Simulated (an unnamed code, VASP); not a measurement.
One calculation of AlN, two programs

File POSCAR:

```
AlN
1.0
    0.0000000000      2.0996231902      2.0996231902
    2.0996231902      0.0000000000      2.0996231902
    2.0996231902      2.0996231902      0.0000000000
Al N
1 1
Direct
    0.0000000000      0.0000000000      0.0000000000
    0.5000000000      0.5000000000      0.5000000000
```

Contents of INCAR.step1:

```
PREC = Accurate ; ENCUT = 520
EDIFF = 1E-5 ; ISMEAR = 0
SIGMA = 0.01 ; LREAL = F
LASPH = T ; NELM = 80
ALGO = Normal ; ISIF = 2
LWAVE = T ; LCHARG = F
GGA = PE ; NBANDS = 11
```

Contents of INCAR.step2:

```
PREC = Accurate ; ENCUT = 520
EDIFF = 1E-6 ; ISMEAR = 0
SIGMA = 0.01 ; LREAL = F
LASPH = T ; NELM = 80
ALGO = Normal ; ISIF = 2
LWAVE = F ; LCHARG = F
GGA = PE ; LHFCALC = T
HFSCREEN = 0.2079 ; PRECFOCK = Normal
ISTART = 1 ; NBANDS = 11
```

The input KPOINTS:

```
regular mesh
0
Gamma
  8 8 8
```

Input for the unnamed code:

```yaml
crystal:
  lattice:
    - [0.0, 2.0996231902, 2.0996231902]
    - [2.0996231902, 0.0, 2.0996231902]
    - [2.0996231902, 2.0996231902, 0.0]
  atoms:
    - { symbol: Al, position: [0.0, 0.0, 0.0] }
    - { symbol: "N", position: [0.5, 0.5, 0.5] }
kpoints:
  mp_grid: { grid: [8, 8, 8] }
  band_path:
    path:
      - [0.0, 0.0, 0.0]
      - [0.5, 0.0, 0.5]
      - [0.625, 0.25, 0.625]
      - [0.375, 0.375, 0.75]
      - [0.5, 0.5, 0.5]
      - [0.5, 0.25, 0.75]
      - [0.0, 0.5, 0.5]
    npoints: 1
hamiltonian:
  xc: hse06
scf:
  occupations: { method: fixed }
  n_extra_bands: 4
output:
  forces: true
  stress: true
  eigenvalues: true
```

Change from the starting cell: hydrostatic strain +4.0%.

Alike in both runs: task single point; functional HSE06; k mesh 8 × 8 × 8; no spin polarisation.

|  | VASP | unnamed code |
| --- | --- | --- |
| version | VASP 6.6.1 | unnamed code |
| potentials or method | VASP PAW PBE potentials, release 64 (Al, N) | plane waves, PAW |
| plane-wave cutoff (eV) | 520 | 420 |
| occupations | gaussian, width 0.01 eV | fixed |
| valence electrons in the cell | 8 | 8 |

VASP gave:

- gap on the k mesh at the Fermi level (eV): 4.82
- pressure (GPa): -27.1

Q: What did the unnamed code give for the same quantities?

A: gap on the k mesh at the Fermi level (eV): 4.89; pressure (GPa): -27.1.

The unnamed code's warnings: stress exchange threshold loose, stress scf threshold loose.

Time and hardware:

|  | unnamed code | VASP |
| --- | --- | --- |
| wall time | 26 s | not given |
| run on | 2 threads | 1 core |
| processor | AMD EPYC 7R13 (Zen 3) | virtual AMD Turin |
| GPUs | 1 NVIDIA H100 GPU | none |
| launch command | not recorded | `mpirun -np 1 vasp_std > vasp.out` |

Each run was timed once on a shared host, so it is rough. A time includes anything else that the run computed. The unnamed code was a development build.
